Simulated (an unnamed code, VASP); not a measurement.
# Fe: VASP beside the unnamed code

File INCAR:

```
SYSTEM = Fe
ALGO = Normal ; EDIFF = 1E-7
EDIFFG = -0.01 ; ENCUT = 600
GGA_COMPAT = .FALSE. ; IBRION = 2
ISIF = 3 ; ISMEAR = -1
LASPH = .TRUE. ; LCHARG = .FALSE.
LREAL = .FALSE. ; LWAVE = .FALSE.
NELM = 120 ; NELMIN = 4
NSW = 80 ; PREC = Accurate
SIGMA = 0.1
```

The input KPOINTS:

```
k-points
0
G
  11 11 11
  0 0 0
```

The input POSCAR:

```
Fe
1.0
    0.0000000000      2.5145090540      2.5145090540
    2.5145090540      0.0000000000      2.5145090540
    2.5145090540      2.5145090540      0.0000000000
Fe
2
Direct
    0.1250000000      0.1250000000      0.1250000000
    0.8750000000      0.8750000000      0.8750000000
```

Input for the unnamed code:

```yaml
crystal:
  lattice:
    - [0.0, 2.514509054, 2.514509054]
    - [2.514509054, 0.0, 2.514509054]
    - [2.514509054, 2.514509054, 0.0]
  atoms:
    - { symbol: Fe, position: [0.125, 0.125, 0.125] }
    - { symbol: Fe, position: [0.875, 0.875, 0.875] }
hamiltonian:
  xc: lda
  pseudopotentials:
    kind: paw
    paw:
      Fe: "pseudopotentials/Fe.paw"
basis:
  ecutwfc: 420
  fft_grid_basis: typed
kpoints:
  mp_grid: { grid: [11, 11, 11], shift: [0, 0, 0] }
magnetization:
  spin_polarized: false
scf:
  occupations: { method: fermi_dirac, width: 0.1 }
relax:
  max_steps: 60
  f_tol: 0.01
  cell: {}
```

Alike in both runs: task relaxation of cell and atoms; functional LDA; k mesh 11 × 11 × 11; occupations fermi-dirac, width 0.1 eV; no spin polarisation.

|  | VASP | unnamed code |
| --- | --- | --- |
| version | VASP 6.6.1 | unnamed code |
| potentials or method | VASP PAW LDA potentials, release 64 (Fe_sv), cutoff 600 eV | plane waves (420 eV) with PAW, scalar-relativistic |
| valence electrons in the cell | 32 | 32 |

```csv
,VASP,unnamed code,unnamed code less VASP
relaxed volume (Å³/atom),13.37,13.45,+0.077
relaxed cell length with the largest relative difference (Å),3.357,3.363,+0.0064
```

The unnamed code warns that its potentials were made for another functional, while VASP's fit it. LDA's correlation is that of Perdew and Zunger in VASP and of Perdew and Wang (1992) in the unnamed code.

Noted on VASP's run: the volume moved by over 15 %.

Run times:

- unnamed code: 5 s of wall time on 2 threads of an Arm Neoverse V1.

Each run was timed once on a shared host, so it is rough. The unnamed code's time covers its whole relaxation, of 5 steps. The unnamed code was a development build. These times show the scale of the cost.
